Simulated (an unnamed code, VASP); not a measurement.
BiTe in VASP and in the unnamed code

INCAR

```
PREC     = Accurate       # precision mode
ENCUT    = 600            # plane-wave cutoff, eV
EDIFF    = 1E-6           # SCF threshold, eV
ISMEAR   = 0              # smearing method
SIGMA    = 0.1            # smearing width, eV
LREAL    = F              # projectors in reciprocal space
LASPH    = T              # aspherical terms in the spheres
NELM     = 80             # most SCF steps
ALGO     = Normal         # electronic algorithm
ISIF     = 3              # what is computed and relaxed
LWAVE    = F              # write WAVECAR
LCHARG   = F              # write CHGCAR
GGA      = PE             # functional
IBRION   = 2              # ionic algorithm
NSW      = 90             # ionic steps
EDIFFG   = -0.04          # ionic threshold
```

Contents of KPOINTS:

```
Automatic mesh
0
Gamma
  6 6 2
```

Contents of POSCAR:

```
BiTe
1.0
    4.8123016800      0.0000000000      0.0000000000
   -2.4061508400      4.1675755100      0.0000000000
    0.0000000000      0.0000000000      7.8961988700
Bi Te
2 2
Direct
    0.3333333300      0.6666666700      0.3746354300
    0.6666666700      0.3333333300      0.8746354300
    0.3333333300      0.6666666700      0.0003645600
    0.6666666700      0.3333333300      0.5003645600
```

Input for the unnamed code:

```yaml
crystal:
  lattice:
    - [4.81230168, 0.0, 0.0]
    - [-2.40615084, 4.16757551, 0.0]
    - [0.0, 0.0, 7.89619887]
  atoms:
    - { symbol: Bi, position: [0.33333333, 0.66666667, 0.37463543] }
    - { symbol: Bi, position: [0.66666667, 0.33333333, 0.87463543] }
    - { symbol: Te, position: [0.33333333, 0.66666667, 0.00036456] }
    - { symbol: Te, position: [0.66666667, 0.33333333, 0.50036456] }
basis:
  ecutwfc: 420
kpoints:
  mp_grid: { grid: [6, 6, 2] }
hamiltonian:
  xc: pbe
scf:
  occupations: { method: gaussian, width: 0.1 }
  lower_state_search: "off"
output:
  forces: true
  stress: true
  eigenvalues: true
relax:
  adjacent_minimum: "off"
  f_tol: 0.04
  max_steps: 70
  cell: { stress_tol: 0.4 }
```

Change from the starting cell: species swapped into the CdTe type (P6_3mc, No. 186).

Alike in both runs: task relaxation of cell and atoms; functional PBE; k mesh 6 × 6 × 2; occupations gaussian, width 0.1 eV; no spin polarisation.

|  | VASP | unnamed code |
| --- | --- | --- |
| version | VASP 6.6.1 | unnamed code |
| potentials or method | VASP PAW PBE potentials, release 64 (Bi_d, Te) | scalar-relativistic, plane waves, PAW |
| plane-wave cutoff (eV) | 600 | 420 |
| valence electrons in the cell | 42 | 62 |

```csv
,VASP,unnamed code,unnamed code less VASP
"gap on the k mesh at the Fermi level, each at its own relaxed structure (eV)",none,none,-
relaxed volume (Å³/atom),42.50,42.92,+0.421
relaxed length of the cell vector where the two differ most in proportion (Å),6.873,6.902,+0.0283
```

A gap of «none» marks a metal or a gap that the smearing closes. VASP's potentials hold 42 valence electrons a cell and the unnamed code's 62, so a difference there can come from the potentials and not from the codes.

The k mesh is coarse, so the values compare programs but aren't converged. Spin-orbit coupling is off throughout.

Cost of the runs:

- unnamed code: 43 s of wall time on 1 thread of an Intel Xeon Platinum 8488C (Sapphire Rapids), started by `dft run input.yaml --threads 1 --pin off --max-ram 2560MiB --backend cpu --events-out ev --progress --plain --runs-dir out`.

Each run was timed once on a shared host, so it is rough. The unnamed code's time covers its whole relaxation, of 9 steps. The unnamed code was a development build. These times show the scale of the cost.
